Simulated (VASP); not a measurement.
## Zr2N: vibrations by perturbation theory with LDA

Zr2N:

```
Zr N
1.0
     5.36872    0.00000    0.00000
     0.00000    5.36872    0.00000
     0.00000    0.00000    3.27123
Zr N
4 2
Direct
  0.29619 0.29619 0.00000
  0.70381 0.70381 0.00000
  0.79619 0.20381 0.50000
  0.20381 0.79619 0.50000
  0.00000 0.00000 0.00000
  0.50000 0.50000 0.50000
```

* Program: VASP 6.6.1
* Task: vibrations by perturbation theory
* Functional: LDA
* Potentials or basis: VASP PAW LDA potentials, release 64 (Zr_sv, N)
* Cutoff: 520 eV
* k mesh: 8 × 8 × 12
* Occupations: fermi-dirac, width 0.15 eV
* Spin: no spin polarisation
* Dipole correction: no
* Further INCAR settings: ALGO = Normal; EDIFF = 1e-08; NBANDS = 38; IBRION = 8; NSW = 1

The highest phonon frequency at Γ is 544 cm⁻¹.

Phonon frequencies in cm⁻¹ (negative: imaginary):
| q point | frequencies |
| --- | --- |
| (0.000, 0.000, 0.000) | 0 0 0 51 173 173 196 204 204 210 210 280 461 461 519 526 526 544 |

Run time: 30 min on 4 MPI ranks on Intel(R) Xeon(R) 6975P-C (Granite Rapids), on a shared host, peak memory 1.4 GiB a rank.

Caveat: the cell stands under pressure or tension, which shifts response properties.
